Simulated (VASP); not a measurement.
## Pt: relaxation of cell and atoms with PBEsol+D3(BJ)

Pt:

```
Pt
1.0
     0.00000    1.93963    1.93963
     1.93963    0.00000    1.93963
     1.93963    1.93963    0.00000
Pt
1
Direct
  0.00000 0.00000 0.00000
```

```
Program                : VASP 6.6.1
Task                   : relaxation of cell and atoms
Functional             : PBEsol
Dispersion             : D3(BJ)
Potentials or basis    : VASP PAW PBE potentials, release 64 (Pt)
Cutoff                 : 500 eV
k mesh                 : 18 × 18 × 18
Occupations            : gaussian, width 0.1 eV
Spin                   : no spin polarisation
Dipole correction      : no
Further INCAR settings : ALGO = Normal; EDIFF = 1e-07; IBRION = 2; EDIFFG = -0.002; NSW = 100; ISIF = 3
```

```
Relaxed volume                        : 14.61 Å³/atom
Relaxed cell                          : a = 2.744 Å, b = 2.744 Å, c = 2.744 Å, α = 60.00°, β = 60.00°, γ = 60.00°
Space group after relaxing (to 0.1 Å) : Fm-3m (No. 225)
Energy gained by relaxing             : 0.0 meV/atom
Ionic steps                           : 3
Pressure after relaxing               : 0.0 GPa
Band gap on the k mesh                : zero (bands 5 and 6 overlap by 2.36 eV)
Dispersion energy per atom            : -0.773 eV
```

Final structure:
```
CELL_PARAMETERS angstrom
0.00000 1.94019 1.94019
1.94019 0.00000 1.94019
1.94019 1.94019 0.00000
ATOMIC_POSITIONS crystal
Pt 0.00000 0.00000 0.00000
```

Levels at points of the mesh, in eV from the Fermi level:
| k point | band 1 | band 2 | band 3 | band 4 | band 5 | band 6 | band 7 | band 8 | band 9 |
| --- | --- | --- | --- | --- | --- | --- | --- | --- | --- |
| (0.00, 0.00, 0.00) | -10.67 | -4.01 | -4.01 | -4.01 | -1.72 | -1.72 | 14.52 | 19.66 | 19.66 |
| (0.50, 0.00, 0.00) | -7.72 | -4.08 | -4.08 | -0.69 | 0.05 | 0.05 | 6.05 | 14.09 | 19.16 |
| (0.50, 0.50, 0.00) | -7.48 | -7.00 | 0.02 | 0.52 | 0.52 | 1.64 | 9.18 | 11.43 | 11.43 |

Wall time 44 s on 1 thread of Intel Xeon 8481C, with other jobs on the host, peak memory 0.16 GiB.

Caveat: the PAW data sets were made with another functional, which shifts forces and pressure a little; spin-orbit coupling is left out, which moves the levels of the heavy elements.
